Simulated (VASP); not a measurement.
# MnAl2B3 (P-3m1) in VASP: further runs

MnAl2B3 is run at these levels: PBE; tasks: single point.

Program: VASP 6.6.1. These are calculated values, not measurements. Logs are shortened: lines on timing, memory, paths and dates and some standing lists are left out, and cuts for length are marked.

## (1) The cell of the first run

The structure is trigonal, space group P-3m1 (No. 164). The conventional cell has a = 2.920 Å, b = 2.920 Å, c = 15.209 Å, α = 90.00°, β = 90.00°, γ = 120.00°. Within 3.0 Å of Mn (site symmetry 3m) lie 12 B at 2.16 to 2.33 Å and 7 Mn at 2.70 to 2.92 Å. Within 3.0 Å of Al (site symmetry 3m) lie 6 B at 2.26 to 2.28 Å and 9 Al at 2.69 to 2.92 Å. Al (site symmetry 3m) has 12 Al at 2.68 to 2.92 Å and 1 B at 3.63 Å within 3.7 Å. B (site symmetry 3m) has 3 B at 1.69 Å and 3 Al at 2.28 Å and 3 Mn at 2.31 Å within 2.4 Å. B (site symmetry 3m) has 3 B at 1.69 Å and 3 Al at 2.26 Å and 3 Mn at 2.33 Å within 2.4 Å. Within 2.2 Å of B (site symmetry 3m) lie 3 B at 1.69 Å and 6 Mn at 2.16 Å.

## (2) Single point, PBE, collinear spin, antiferromagnetic start (9.36 Å³/atom)

Contents of INCAR:

```
ALGO = Normal ; EDIFF = 1E-6
ENCUT = 520 ; GGA = PE
ISIF = 2 ; ISMEAR = 0
ISPIN = 2 ; LASPH = T
LCHARG = T ; LELF = T
LMAXMIX = 4 ; LORBIT = 11
LREAL = F ; LVHAR = T
LWAVE = F ; MAGMOM = 2.28 -2.28 0 0 0 0 0 0 0 0 0 0
NBANDS = 44 ; NELM = 150
PREC = Accurate ; SIGMA = 0.1
```

Contents of KPOINTS:

```
k-points
0
Gamma
  12 12 2
```

Contents of POSCAR:

```
MnAl2B3
1.0
    2.9197560702      0.0000000000      0.0000000000
   -1.4598780351      2.5285829296      0.0000000000
    0.0000000000      0.0000000000     15.2092758615
Mn Al B
2 4 6
Direct
    0.0000000000      0.0000000000      0.0888595779
    0.0000000000      0.0000000000      0.9111394247
    0.0000000000      0.0000000000      0.7058786013
    0.0000000000      0.0000000000      0.2941220520
    0.6666666667      0.3333333333      0.5684439264
    0.3333333333      0.6666666667      0.4315569274
    0.3333333333      0.6666666667      0.1930729453
    0.6666666667      0.3333333333      0.1948281658
    0.3333333333      0.6666666667      0.0001416769
    0.6666666667      0.3333333333      0.9998568422
    0.6666666667      0.3333333333      0.8069275305
    0.3333333333      0.6666666667      0.8051723297
```

Potentials or basis: VASP PAW PBE potentials, release 64 (Mn_pv, Al, B).

Command:

```
cat potpaw_PBE.64/Mn_pv/POTCAR potpaw_PBE.64/Al/POTCAR potpaw_PBE.64/B/POTCAR > POTCAR
mpirun -np 1 vasp_std > vasp.out
```

OUTCAR:

```text
EDIFF = 1E-6
   ENCUT = 520
   GGA = PE
   ISIF = 2
   ISMEAR = 0
   ISPIN = 2
   LASPH = T
   LORBIT = 11
   LREAL = F
   NELM = 150
   PREC = Accurate

 ion  position               nearest neighbor table
   1  0.000  0.000  0.089-   9 2.16   9 2.16   9 2.16  10 2.16  10 2.16  10 2.16   7 2.31   7 2.31
                             7 2.31   8 2.33   8 2.33   8 2.33   2 2.70   4 3.12
   2  0.000  0.000  0.911-  10 2.16  10 2.16  10 2.16   9 2.16   9 2.16   9 2.16  11 2.31  11 2.31
                            11 2.31  12 2.33  12 2.33  12 2.33   1 2.70   3 3.12
   3  0.000  0.000  0.706-  12 2.26  12 2.26  12 2.26  11 2.28  11 2.28  11 2.28   5 2.69   5 2.69
                             5 2.69   2 3.12
   4  0.000  0.000  0.294-   8 2.26   8 2.26   8 2.26   7 2.28   7 2.28   7 2.28   6 2.69   6 2.69
                             6 2.69   1 3.12
   5  0.667  0.333  0.568-   6 2.68   6 2.68   6 2.68   3 2.69   3 2.69   3 2.69
   6  0.333  0.667  0.432-   5 2.68   5 2.68   5 2.68   4 2.69   4 2.69   4 2.69
   7  0.333  0.667  0.193-   8 1.69   8 1.69   8 1.69   4 2.28   4 2.28   4 2.28   1 2.31   1 2.31
                             1 2.31
   8  0.667  0.333  0.195-   7 1.69   7 1.69   7 1.69   4 2.26   4 2.26   4 2.26   1 2.33   1 2.33
                             1 2.33
   9  0.333  0.667  0.000-  10 1.69  10 1.69  10 1.69   1 2.16   1 2.16   1 2.16   2 2.16   2 2.16
                             2 2.16
  10  0.667  0.333  1.000-   9 1.69   9 1.69   9 1.69   2 2.16   2 2.16   2 2.16   1 2.16   1 2.16
                             1 2.16
  11  0.667  0.333  0.807-  12 1.69  12 1.69  12 1.69   3 2.28   3 2.28   3 2.28   2 2.31   2 2.31
                             2 2.31
  12  0.333  0.667  0.805-  11 1.69  11 1.69  11 1.69   3 2.26   3 2.26   3 2.26   2 2.33   2 2.33
                             2 2.33

  LATTYP: Found a hexagonal cell.
 ALAT       =     2.9197560702
 C/A-ratio  =     5.2090912719

  Lattice vectors:

 A1 = (   2.9197560702,   0.0000000000,   0.0000000000)
 A2 = (  -1.4598780351,   2.5285829296,   0.0000000000)
 A3 = (   0.0000000000,   0.0000000000,  15.2092758615)

Analysis of symmetry for initial positions (statically):
=====================================================================
 Subroutine PRICEL returns:
 Original cell was already a primitive cell.

 Routine SETGRP: Setting up the symmetry group for a
 hexagonal supercell.

 Subroutine GETGRP returns: Found 12 space group operations
 (whereof 12 operations were pure point group operations)
 out of a pool of 24 trial point group operations.

The static configuration has the point symmetry D_3d.

Analysis of symmetry for dynamics (positions and initial velocities):
=====================================================================
 Subroutine PRICEL returns:
 Original cell was already a primitive cell.

 Routine SETGRP: Setting up the symmetry group for a
 hexagonal supercell.

 Subroutine GETGRP returns: Found 12 space group operations
 (whereof 12 operations were pure point group operations)
 out of a pool of 24 trial point group operations.

The dynamic configuration has the point symmetry D_3d.

Analysis of structural, dynamic, and magnetic symmetry:
=====================================================================
 Subroutine PRICEL returns:
 Original cell was already a primitive cell.

 Routine SETGRP: Setting up the symmetry group for a
 hexagonal supercell.

 Subroutine GETGRP returns: Found 12 space group operations
 (whereof 12 operations were pure point group operations)
 out of a pool of 24 trial point group operations.

The overall configuration has the point symmetry D_3d.

 Subroutine INISYM returns: Found 12 space group operations
 (whereof 12 operations are pure point group operations),
 and found     1 'primitive' translations

----------------------------------------------------------------------------------------

                                     Primitive cell

  volume of cell :     112.2877

  direct lattice vectors                    reciprocal lattice vectors
     2.919756070  0.000000000  0.000000000     0.342494365  0.197739214  0.000000000
    -1.459878035  2.528582930  0.000000000     0.000000000  0.395478427  0.000000000
[... 98 lines left out ...]
   ICHARG =      2    charge: 1-file 2-atom 10-const
   ISPIN  =      2    spin polarized calculation?
   LNONCOLLINEAR =      F non collinear calculations
   LSORBIT =      F    spin-orbit coupling
   LASPH  =      T    aspherical Exc in radial PAW
   ENCUT  =  520.0 eV  38.22 Ry    6.18 a.u.   5.43  5.43 28.28*2*pi/ulx,y,z
   NELM   =    150;   NELMIN=  2; NELMDL= -5     # of ELM steps
   EDIFF  = 0.1E-05   stopping-criterion for ELM
   LREAL  =      F    real-space projection
[... 7 lines left out ...]
   TEBEG  =    0.0;   TEEND  =   0.0 temperature during run
   PSTRESS=    0.0 pullay stress
   NELECT =      56.0000    total number of electrons
   NUPDOWN=      -1.0000    fix difference up-down
   EMIN   =  10.00;   EMAX   =-10.00  energy-range for DOS
   EFERMI =   0.00;   METHOD = LEGACY
   ISMEAR =     0;   SIGMA  =   0.10  broadening in eV -4-tet -1-fermi 0-gaus
   EFERMI_NEDOS =   21; number of points for ismear=-14 and -15
   IALGO  =     38    algorithm
   IMIX   =      4    mixing-type and parameters
     AMIX     =   0.40;   BMIX     =  1.00
     AMIX_MAG =   1.60;   BMIX_MAG =  1.00
  volume/ion in A,a.u.               =       9.36        63.15
  Fermi-wavevector in a.u.,A,eV,Ry     =   1.298255  2.453347 22.932165  1.685467
  Thomas-Fermi vector in A             =   2.429595
   LORBIT       =     11    0 simple, 1 ext, 2 COOP (PROOUT), +10 PAW based schemes
   GGA     = PE    functional components
   LHFCALC =     F    Hartree Fock is set to
   AEXX    =    0.0000 exact exchange contribution
   IVDW    =     0    specifies the selected vdW correction
   LEPSILON=     F    determine dielectric tensor
   LRPA    =     F    only Hartree local field effects (RPA)
 spin polarized calculation
 Gauss-broadening in eV      SIGMA  =   0.10
  energy-cutoff  :      520.00
  volume of cell :      112.29
 maximum number of plane-waves:      3093
 NGX is ok and might be reduce to    24

 number of electron      56.0000014 magnetization      -0.0000000

 number of electron      56.0000016 magnetization       0.0000000

 Free energy of the ion-electron system (eV)
  ---------------------------------------------------
  ext. energy  EPLUGINS =         0.00000000
  ---------------------------------------------------
  free energy    TOTEN  =       -74.16148318 eV

  energy without entropy =      -74.13940620  energy(sigma->0) =      -74.15044469

 E-fermi :   9.9657     XC(G=0): -12.0145

 val. band max:        9.9654455528   @ k =   0.2500   0.2500   0.5000
 cond. band min:       9.9829957773   @ k =   0.3333   0.2500   0.0000
 fundamental gap:      0.0175502245
 Fermi energy:         9.9657115147

 spin component 1

 k-point     1 :       0.0000    0.0000    0.0000
  band No.  band energies     occupation
      1     -39.4515      1.00000
      2     -39.2839      1.00000
      3     -39.2839      1.00000
      4     -37.4838      1.00000
      5     -37.1859      1.00000
      6     -37.1859      1.00000
[... 1021 lines left out ...]
     39      15.1459      0.00000
     40      15.1554      0.00000

 [... further k-points ...]

 spin component 2

 k-point     1 :       0.0000    0.0000    0.0000
  band No.  band energies     occupation
      1     -39.4536      1.00000
      2     -39.2861      1.00000
      3     -39.2861      1.00000
      4     -37.4816      1.00000
      5     -37.1836      1.00000
      6     -37.1836      1.00000
[... 1021 lines left out ...]
     39      15.1461      0.00000
     40      15.1554      0.00000

 [... further k-points ...]

 [bands above 40 left out]

------------------------ aborting loop because EDIFF is reached ----------------------------------------

  FORCE on cell =-STRESS in cart. coord.  units (eV):
  Direction    XX          YY          ZZ          XY          YZ          ZX
  --------------------------------------------------------------------------------------
  -------------------------------------------------------------------------------------
  Total       11.4058364     11.4058364     11.2711976      0.0000000      0.0000000      0.0000000
  in kB      162.7441597    162.7441597    160.8230653      0.0000000      0.0000000      0.0000000
  external PRESSURE =     162.1037949 kB  Pullay stress =       0.0000000 kB

 VOLUME and BASIS-vectors are now :
 -----------------------------------------------------------------------------
  energy-cutoff  :      520.00
  volume of cell :      112.29
      direct lattice vectors                 reciprocal lattice vectors
     2.919756070  0.000000000  0.000000000     0.342494365  0.197739214  0.000000000
    -1.459878035  2.528582930  0.000000000     0.000000000  0.395478427  0.000000000
     0.000000000  0.000000000 15.209275862     0.000000000  0.000000000  0.065749350

 POSITION                                       TOTAL-FORCE (eV/Angst)
 -----------------------------------------------------------------------------------
      0.00000      0.00000      1.35149        -0.000000      0.000000      0.031137
      0.00000      0.00000     13.85777         0.000000      0.000000     -0.031137
      0.00000      0.00000     10.73590        -0.000000      0.000000      0.021397
      0.00000      0.00000      4.47338         0.000000     -0.000000     -0.021397
      1.45988      0.84286      8.64562        -0.000000      0.000000     -0.000351
     -0.00000      1.68572      6.56367        -0.000000      0.000000      0.000351
     -0.00000      1.68572      2.93650        -0.000000     -0.000000      0.011562
      1.45988      0.84286      2.96320         0.000000     -0.000000      0.011974
     -0.00000      1.68572      0.00215        -0.000000      0.000000      0.002786
      1.45988      0.84286     15.20710        -0.000000      0.000000     -0.002786
      1.45988      0.84286     12.27278         0.000000      0.000000     -0.011562
     -0.00000      1.68572     12.24609        -0.000000      0.000000     -0.011974
 -----------------------------------------------------------------------------------
    total drift:                                0.000000      0.000000      0.022423

  FREE ENERGIE OF THE ION-ELECTRON SYSTEM (eV)
  ---------------------------------------------------
  free  energy   TOTEN  =       -74.1614831835 eV

  energy  without entropy=      -74.1394061979  energy(sigma->0) =      -74.15044469

 total charge

# of ion       s       p       d       tot
------------------------------------------
    1        0.297   6.384   5.345  12.027
    2        0.297   6.384   5.345  12.027
    3        0.389   0.380   0.000   0.770
    4        0.389   0.380   0.000   0.770
    5        0.435   0.374   0.000   0.809
    6        0.435   0.374   0.000   0.809
    7        0.702   1.405   0.000   2.108
    8        0.700   1.416   0.000   2.116
    9        0.707   1.427   0.000   2.134
   10        0.707   1.427   0.000   2.134
   11        0.702   1.405   0.000   2.108
   12        0.700   1.416   0.000   2.116
--------------------------------------------------
tot          6.463  22.773  10.690  39.927

 magnetization (x)

# of ion       s       p       d       tot
------------------------------------------
    1        0.009   0.012   1.885   1.906
    2       -0.009  -0.012  -1.885  -1.906
    3        0.002  -0.003   0.000  -0.001
    4       -0.002   0.003   0.000   0.001
    5        0.002   0.001   0.000   0.003
    6       -0.002  -0.001   0.000  -0.003
    7        0.001   0.012   0.000   0.013
    8        0.002   0.017   0.000   0.019
    9       -0.000  -0.000   0.000  -0.001
   10        0.000   0.000   0.000   0.001
   11       -0.001  -0.012   0.000  -0.013
   12       -0.002  -0.017   0.000  -0.019
--------------------------------------------------
tot          0.000   0.000  -0.000  -0.000
```

Run time: 14 min. Hardware: 1 thread of Intel Xeon (Emerald Rapids), shared host; peak memory 0.48 GiB.

Results:

| Quantity | Value |
| --- | --- |
| Free energy | -74.1615 eV |
| Pressure | 16.2 GPa |
| Largest force | 0.031 eV/Å |
| Band gap on the k mesh | zero (filled and empty bands overlap) |
| Net moment | 0.00 μB per cell |
| Site moments | Mn +1.91, -1.91; Al -0.00, +0.00 (each value once); B +0.01, +0.02, -0.00, +0.00, -0.01, -0.02 μB |
| Valence electrons inside the program's atomic spheres | Mn 12.03; Al 0.77, 0.81 (each value once); B 2.11, 2.12, 2.13 (each value once) |

Forces in eV/Å, atoms in the order of the input:
```
Mn   0.000  0.000  0.031
Mn   0.000  0.000 -0.031
Al   0.000  0.000  0.021
Al   0.000  0.000 -0.021
Al   0.000  0.000  0.000
Al   0.000  0.000  0.000
B    0.000  0.000  0.012
B    0.000  0.000  0.012
B    0.000  0.000  0.003
B    0.000  0.000 -0.003
B    0.000  0.000 -0.012
B    0.000  0.000 -0.012
```

Caveat: the cell stands under pressure; the antiferromagnetic order is the one typed at the start, and another may lie lower.

(Part 1 of 2 ends here.)

The gap in the log of VASP goes by the Fermi energy; the results here count the filled bands.